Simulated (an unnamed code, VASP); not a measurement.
# HfO2: VASP beside the unnamed code

```
Hf O
1.0
     2.98300    0.00000    0.00000
    -1.49150    2.58335    0.00000
     0.00000    0.00000   32.00000
Hf O
1 2
Cartesian
  0.0000 0.0000 16.0000
  0.0000 1.7222 16.8725
  1.4915 0.8611 15.1275
```

Alike in both runs: task single point; functional PBE; dispersion D3(BJ); k mesh 9 × 9 × 1; occupations gaussian, width 0.02 eV; no spin polarisation.

|  | VASP | unnamed code |
| --- | --- | --- |
| version | VASP 6.6.1 | unnamed code |
| potentials or method | VASP PAW PBE potentials, release 64 (Hf_pv, O), cutoff 520 eV | scalar-relativistic, plane waves, PAW |
| valence electrons in the cell | 22 | 38 |

The unnamed code gave:

```
gap on the k mesh at the Fermi level (eV) : 5.88
least direct gap on the mesh (eV)         : 6.19
rms of the force components (eV/Å)        : 2.732
```

**Question.** What did VASP give for the same quantities?

**Answer.** gap on the k mesh at the Fermi level (eV): 6.00; least direct gap on the mesh (eV): 6.32; rms of the force components (eV/Å): 2.608.

Atom by atom the forces differ by 0.124 eV/Å (rms over components). VASP's potentials hold 22 valence electrons a cell and the unnamed code's 38, so a difference there can come from the potentials and not from the codes.

Neither program's run includes spin-orbit coupling.

How long it took:

|  | VASP | unnamed code |
| --- | --- | --- |
| wall time | not given | 5.1 s |
| run on | 1 core | 1 thread |
| processor | Intel Xeon 6975P-C (Granite Rapids) | Arm Neoverse V2 |
| launch command | `mpirun -np 1 vasp_std > vasp.out` | `dft run input.yaml --threads 1 --pin off --max-ram 3072MiB --backend cpu --events-out ev --progress --plain --runs-dir out` |

Each run was timed once on a shared host, so it is rough. A run may also have computed things that aren't shown. The unnamed code was a development build.
